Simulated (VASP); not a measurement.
# Si4Cl in VASP: further runs

Si4Cl is run at these levels: PBE; tasks: relaxation of cell and atoms, single point.

Everything below comes from runs of VASP 6.6.1. Logs are shortened: lines on timing, memory, paths and dates and some standing lists are left out, and cuts for length are marked.

### Step 1. The cell of the first run

It takes space group I4/mmm (No. 139, tetragonal). Conventional cell: a = 5.405 Å, b = 5.405 Å, c = 6.165 Å, α = 90.00°, β = 90.00°, γ = 90.00°. Si (site symmetry m2m) has 3 Si at 1.86 to 2.63 Å and 1 Cl at 2.51 Å within 2.7 Å. Cl (site symmetry 4/mmm) has 12 Si at 2.51 to 3.35 Å within 3.4 Å.

The cell was generated, and may not be a known phase.

### Step 2. Relaxation of cell and atoms, PBE

INCAR

```
ALGO = Normal
EDIFF = 1E-7
EDIFFG = -0.08
ENCUT = 500
GGA = PE
GGA_COMPAT = False
IBRION = 2
ISIF = 3
ISMEAR = 0
LASPH = True
LCHARG = False
LREAL = False
LWAVE = False
NELM = 120
NELMIN = 4
NSW = 36
PREC = Accurate
SIGMA = 0.2
```

KPOINTS

```
k-points
0
Gamma
  4 4 4
```

POSCAR

```
Si4Cl
1.0
   -2.7023131100      2.7023131100      3.0825378800
    2.7023131100     -2.7023131100      3.0825378800
    2.7023131100      2.7023131100     -3.0825378800
Si Cl
4 1
Direct
    0.1717835700      0.1717835700      0.3435671500
    0.8282164300      0.8282164300      0.6564328500
    0.1717835700      0.8282164300      0.0000000000
    0.8282164300      0.1717835700      0.0000000000
    0.5000000000      0.5000000000      0.0000000000
```

Potentials or basis: VASP PAW PBE potentials, release 64 (Si, Cl).

On the command line:

```console
> cat potpaw_PBE.64/Si/POTCAR potpaw_PBE.64/Cl/POTCAR > POTCAR
> mpirun -np 1 vasp_std > vasp.out
```

OUTCAR:

```text
EDIFF = 1E-7
   EDIFFG = -0.08
   ENCUT = 500
   GGA = PE
   IBRION = 2
   ISIF = 3
   ISMEAR = 0
   LASPH = True
   LREAL = False
   NELM = 120
   NELMIN = 4
   NSW = 36
   PREC = Accurate

 ion  position               nearest neighbor table
   1  0.172  0.172  0.344-   3 1.86   4 1.86   5 2.51   2 2.63
   2  0.828  0.828  0.656-   3 1.86   4 1.86   5 2.51   1 2.63
   3  0.172  0.828  0.000-   1 1.86   2 1.86   5 2.51   4 2.63
   4  0.828  0.172  0.000-   1 1.86   2 1.86   5 2.51   3 2.63
   5  0.500  0.500  0.000-   2 2.51   1 2.51   4 2.51   3 2.51

  LATTYP: Found a body centered tetragonal cell.
 ALAT       =     5.4046262200
 C/A-ratio  =     1.1407034472

  Lattice vectors:

 A1 = (  -2.7023131100,   2.7023131100,   3.0825378800)
 A2 = (   2.7023131100,  -2.7023131100,   3.0825378800)
 A3 = (   2.7023131100,   2.7023131100,  -3.0825378800)

Analysis of symmetry for initial positions (statically):
=====================================================================
 Subroutine PRICEL returns:
 Original cell was already a primitive cell.

 Routine SETGRP: Setting up the symmetry group for a
 body centered tetragonal supercell.

 Subroutine GETGRP returns: Found 16 space group operations
 (whereof 16 operations were pure point group operations)
 out of a pool of 16 trial point group operations.

The static configuration has the point symmetry D_4h.

Analysis of symmetry for dynamics (positions and initial velocities):
=====================================================================
 Subroutine PRICEL returns:
 Original cell was already a primitive cell.

 Routine SETGRP: Setting up the symmetry group for a
 body centered tetragonal supercell.

 Subroutine GETGRP returns: Found 16 space group operations
 (whereof 16 operations were pure point group operations)
 out of a pool of 16 trial point group operations.

The dynamic configuration has the point symmetry D_4h.

 Subroutine INISYM returns: Found 16 space group operations
 (whereof 16 operations are pure point group operations),
 and found     1 'primitive' translations

----------------------------------------------------------------------------------------

                                     Primitive cell

  volume of cell :      90.0409

  direct lattice vectors                    reciprocal lattice vectors
    -2.702313110  2.702313110  3.082537880     0.000000000  0.185026671  0.162204008
     2.702313110 -2.702313110  3.082537880     0.185026671  0.000000000  0.162204008
     2.702313110  2.702313110 -3.082537880     0.185026671  0.185026671  0.000000000

  length of vectors
     4.909891248  4.909891248  4.909891248     0.246058955  0.246058955  0.261667228

  position of ions in fractional coordinates (direct lattice)
     0.171783570  0.171783570  0.343567150
     0.828216430  0.828216430  0.656432850
     0.171783570  0.828216430  0.000000000
     0.828216430  0.171783570  0.000000000
     0.500000000  0.500000000  0.000000000

  ion indices of the primitive-cell ions
   primitive index   ion index
                 1           1
                 2           2
                 3           3
                 4           4
                 5           5

----------------------------------------------------------------------------------------

 KPOINTS: k-points

Automatic generation of k-mesh.
 Grid dimensions read from file:
 generate k-points for:    4    4    4

 Generating k-lattice:

  Cartesian coordinates                     Fractional coordinates (reciprocal lattice)
     0.000000000  0.046256668  0.040551002     0.250000000  0.000000000  0.000000000
     0.046256668  0.000000000  0.040551002     0.000000000  0.250000000  0.000000000
     0.046256668  0.046256668  0.000000000     0.000000000  0.000000000  0.250000000

  Length of vectors
     0.061514739  0.061514739  0.065416807

  Shift w.r.t. Gamma in fractional coordinates (k-lattice)
     0.000000000  0.000000000  0.000000000

 Subroutine IBZKPT returns following result:
 ===========================================

 Found     13 irreducible k-points:

 Following reciprocal coordinates:
            Coordinates               Weight
  0.000000  0.000000  0.000000      1.000000
  0.250000  0.000000  0.000000      8.000000
  0.500000  0.000000  0.000000      4.000000
  0.250000  0.250000  0.000000      8.000000
  0.500000  0.250000 -0.000000     16.000000
 -0.250000  0.250000  0.000000      4.000000
  0.500000  0.500000  0.000000      2.000000
  0.250000  0.250000  0.250000      2.000000
 -0.250000  0.250000  0.250000      4.000000
  0.500000  0.500000  0.250000      4.000000
 -0.250000  0.500000  0.250000      8.000000
 -0.250000 -0.250000  0.250000      2.000000
  0.500000  0.500000  0.500000      1.000000
   k-points           NKPTS =     13   k-points in BZ     NKDIM =     13   number of bands    NBANDS=     15
   number of dos      NEDOS =    301   number of ions     NIONS =      5
   total plane-waves  NPLWV =  46656
   dimension x,y,z NGX =    36 NGY =   36 NGZ =   36
   dimension x,y,z NGXF=    72 NGYF=   72 NGZF=   72
   ions per type =               4   1
   NGX,Y,Z   is equivalent  to a cutoff of  12.19, 12.19, 12.19 a.u.
   NGXF,Y,Z  is equivalent  to a cutoff of  24.38, 24.38, 24.38 a.u.
 SYSTEM =  unknown system
   PREC   = accura    normal or accurate (medium, high low for compatibility)
   ISTART =      0    job   : 0-new  1-cont  2-samecut
   ICHARG =      2    charge: 1-file 2-atom 10-const
   ISPIN  =      1    spin polarized calculation?
   LNONCOLLINEAR =      F non collinear calculations
   LSORBIT =      F    spin-orbit coupling
   LASPH  =      T    aspherical Exc in radial PAW
   ENCUT  =  500.0 eV  36.75 Ry    6.06 a.u.   8.95  8.95  8.95*2*pi/ulx,y,z
   NELM   =    120;   NELMIN=  4; NELMDL= -5     # of ELM steps
   EDIFF  = 0.1E-06   stopping-criterion for ELM
   LREAL  =      F    real-space projection
   EDIFFG = -.8E-01   stopping-criterion for IOM
   NSW    =     36    number of steps for IOM
   IBRION =      2    ionic relax: 0-MD 1-quasi-New 2-CG
   NFREE  =      1    steps in history (QN), initial steepest desc. (CG)
   ISIF   =      3    stress and relaxation
   ISYM   =      2    0-nonsym 1-usesym 2-fastsym
   POTIM  = 0.5000    time-step for ionic-motion
   TEBEG  =    0.0;   TEEND  =   0.0 temperature during run
   PSTRESS=    0.0 pullay stress
   NELECT =      23.0000    total number of electrons
   NUPDOWN=      -1.0000    fix difference up-down
   EMIN   =  10.00;   EMAX   =-10.00  energy-range for DOS
   EFERMI =   0.00;   METHOD = LEGACY
   ISMEAR =     0;   SIGMA  =   0.20  broadening in eV -4-tet -1-fermi 0-gaus
   EFERMI_NEDOS =   21; number of points for ismear=-14 and -15
   IALGO  =     38    algorithm
   IMIX   =      4    mixing-type and parameters
     AMIX     =   0.40;   BMIX     =  1.00
     AMIX_MAG =   1.60;   BMIX_MAG =  1.00
  volume/ion in A,a.u.               =      18.01       121.53
  Fermi-wavevector in a.u.,A,eV,Ry     =   1.038734  1.962922 14.680245  1.078968
  Thomas-Fermi vector in A             =   2.173232
   LORBIT       =      0    0 simple, 1 ext, 2 COOP (PROOUT), +10 PAW based schemes
   GGA     = PE    functional components
   LHFCALC =     F    Hartree Fock is set to
   AEXX    =    0.0000 exact exchange contribution
   IVDW    =     0    specifies the selected vdW correction
   LEPSILON=     F    determine dielectric tensor
   LRPA    =     F    only Hartree local field effects (RPA)
 conjugate gradient relaxation of ions
 non-spin polarized calculation
 Gauss-broadening in eV      SIGMA  =   0.20
  energy-cutoff  :      500.00
  volume of cell :       90.04
 maximum number of plane-waves:      2294
   NGX = 17   NGY = 17   NGZ = 17

--------------------------------------- Ionic step        1  -------------------------------------------

 number of electron      23.0000002 magnetization

 Free energy of the ion-electron system (eV)
  ---------------------------------------------------
  ext. energy  EPLUGINS =         0.00000000
  ---------------------------------------------------
  free energy    TOTEN  =       -12.05412552 eV

  energy without entropy =      -12.01383205  energy(sigma->0) =      -12.03397878

------------------------ aborting loop because EDIFF is reached ----------------------------------------

  FORCE on cell =-STRESS in cart. coord.  units (eV):
  Direction    XX          YY          ZZ          XY          YZ          ZX
  --------------------------------------------------------------------------------------
  -------------------------------------------------------------------------------------
  Total       40.2268937     40.2268937      1.1662635      0.0000000     -0.0000000      0.0000000
  in kB      715.7928085    715.7928085     20.7523603      0.0000000     -0.0000000      0.0000000
  external PRESSURE =     484.1126591 kB  Pullay stress =       0.0000000 kB
[... 98 lines left out ...]
  FREE ENERGIE OF THE ION-ELECTRON SYSTEM (eV)
  ---------------------------------------------------
  free  energy   TOTEN  =       -15.7923979157 eV

  energy  without entropy=      -15.7240544450  energy(sigma->0) =      -15.75822618

 E-fermi :   4.0330     XC(G=0):  -8.8458

 val. band max:        4.0218262195   @ k =   0.5000   0.2500  -0.0000
 cond. band min:       4.0892444493   @ k =   0.5000   0.0000   0.0000
 fundamental gap:      0.0674182298
 Fermi energy:         4.0329747119

 k-point     1 :       0.0000    0.0000    0.0000
  band No.  band energies     occupation
      1     -13.5806      2.00000
      2      -4.8488      2.00000
      3      -3.8049      2.00000
      4      -3.8049      2.00000
      5      -1.5677      2.00000
      6      -1.0482      2.00000
      7      -0.4323      2.00000
      8      -0.4323      2.00000
      9       2.0847      2.00000
     10       2.0847      2.00000
     11       2.2030      2.00000
     12       2.7284      2.00000
     13       5.2809      0.00000
     14       5.2809      0.00000
[... 203 lines left out ...]
      2      -4.9147      2.00000
      3      -4.9147      2.00000
      4      -3.4245      2.00000
      5      -1.8790      2.00000
      6      -0.4991      2.00000
      7      -0.4991      2.00000
      8       0.3778      2.00000
      9       0.6571      2.00000
     10       2.4291      2.00000
     11       2.7106      2.00000
     12       3.8485      1.80799
     13       5.7744      0.00000
     14       5.7744      0.00000
     15       7.8914      0.00000

[... ionic steps 4 to 16 ...]

--------------------------------------- Ionic step       17  -------------------------------------------

 number of electron      23.0000004 magnetization

------------------------ aborting loop because EDIFF is reached ----------------------------------------
[... 73 lines left out ...]
--------------------------------------- Ionic step       19  -------------------------------------------

 number of electron      23.0000005 magnetization

 Free energy of the ion-electron system (eV)
  ---------------------------------------------------
  ext. energy  EPLUGINS =         0.00000000
  ---------------------------------------------------
  free energy    TOTEN  =       -21.75295189 eV

  energy without entropy =      -21.67346550  energy(sigma->0) =      -21.71320869

 E-fermi :   5.3726     XC(G=0):  -9.4306

 val. band max:        5.3543684396   @ k =   0.2500   0.2500   0.0000
 cond. band min:       5.5386193491   @ k =   0.5000   0.2500  -0.0000
 fundamental gap:      0.1842509095
 Fermi energy:         5.3726043298

 k-point     1 :       0.0000    0.0000    0.0000
  band No.  band energies     occupation
      1     -11.2626      2.00000
      2      -4.1637      2.00000
      3      -1.5895      2.00000
      4      -1.1437      2.00000
      5      -1.1437      2.00000
      6      -0.2434      2.00000
      7       2.2225      2.00000
      8       2.5011      2.00000
      9       2.5011      2.00000
     10       3.6260      2.00000
     11       3.6260      2.00000
     12       5.0125      1.98912
     13       6.9188      0.00000
     14       6.9188      0.00000
[... 247 lines left out ...]
  FREE ENERGIE OF THE ION-ELECTRON SYSTEM (eV)
  ---------------------------------------------------
  free  energy   TOTEN  =       -21.7529518928 eV

  energy  without entropy=      -21.6734654971  energy(sigma->0) =      -21.71320869

 reached required accuracy - stopping structural energy minimisation
```

Run time: 4.7 min. Hardware: 1 thread of Intel Xeon (Emerald Rapids), shared host; peak memory 0.2 GiB.

What came out:

```yaml
Free_energy: -21.7530 eV
Relaxed_volume: 20.11 Å³/atom
Relaxed_cell: a = 5.300 Å, b = 5.300 Å, c = 5.300 Å, α = 99.36°, β = 99.36°, γ = 132.43°
Space_group_after_relaxing_to_0.1_Å: I4/mmm (No. 139)
Energy_gained_by_relaxing: 1939.8 meV/atom
Ionic_steps: 19
Pressure_after_relaxing: 0.0 GPa
Largest_force_after_relaxing: 0.012 eV/Å
Band_gap_on_the_k_mesh: zero (an odd number of electrons rules out a gap without spin polarisation)
```

Forces in eV/Å, atoms in the order of the input:
```
Si  -0.009 -0.009  0.000
Si   0.009  0.009  0.000
Si   0.009 -0.009  0.000
Si  -0.009  0.009  0.000
Cl   0.000  0.000  0.000
```

Stress tensor (GPa, compression positive):
```
 0.09  0.00  0.00
 0.00  0.09  0.00
 0.00  0.00 -0.29
```

The path:
| step | energy change (eV) | largest force (eV/Å) | pressure (GPa) | volume (Å³) |
| --- | --- | --- | --- | --- |
| 1 | 0.0000 | 14.2998 | 48.41 | 90.04 |
| 2 | -3.5909 | 0.1613 | -6.50 | 175.45 |
| 3 | -3.7383 | 0.1731 | -6.68 | 170.42 |
| 4 | -3.8837 | 0.2045 | -6.85 | 165.67 |
| 5 | -6.0678 | 1.5789 | -7.24 | 124.90 |
| 6 | -7.2241 | 1.0594 | -1.27 | 106.74 |
| 7 | -7.2112 | 0.4454 | 2.14 | 102.88 |
| 8 | -7.2397 | 0.8728 | -0.18 | 105.34 |
| 9 | -7.2405 | 0.8247 | 0.09 | 105.02 |
| 10 | -7.7796 | 0.4473 | -2.58 | 105.51 |
| 11 | -8.6455 | 0.0570 | -4.73 | 105.32 |
| 12 | -9.6323 | 0.5910 | -1.35 | 100.93 |
| 13 | -9.6408 | 0.6084 | -0.76 | 100.45 |
| 14 | -9.6297 | 0.6504 | 0.57 | 99.40 |
| 15 | -9.6433 | 0.6165 | -0.40 | 100.15 |
| 16 | -9.6870 | 0.2253 | 1.37 | 99.01 |
| 17 | -9.6957 | 0.0261 | 0.75 | 99.33 |
| 18 | -9.6974 | 0.0052 | -0.55 | 101.41 |
| 19 | -9.6988 | 0.0124 | -0.04 | 100.56 |

Final structure:
```yaml
crystal:
  lattice:
    - [-3.42948, 3.42948, 2.13761]
    - [3.42948, -3.42948, 2.13761]
    - [3.42948, 3.42948, -2.13761]
  atoms:
    - { symbol: Si, position: [0.18134, 0.18134, 0.36269] }
    - { symbol: Si, position: [0.81866, 0.81866, 0.63731] }
    - { symbol: Si, position: [0.18134, 0.81866, 0.00000] }
    - { symbol: Si, position: [0.81866, 0.18134, 0.00000] }
    - { symbol: Cl, position: [0.50000, 0.50000, 0.00000] }
```

Caveat: the k points lie up to 0.43 Å⁻¹ apart in the final cell, too coarse for converged energies and pressures of a metal; an odd number of electrons without spin polarisation forces a metal; a magnetic or distorted state may lie lower.

(Part 1 of 3 ends here.)

The gap in the log of VASP goes by the Fermi energy; the results here count the filled bands.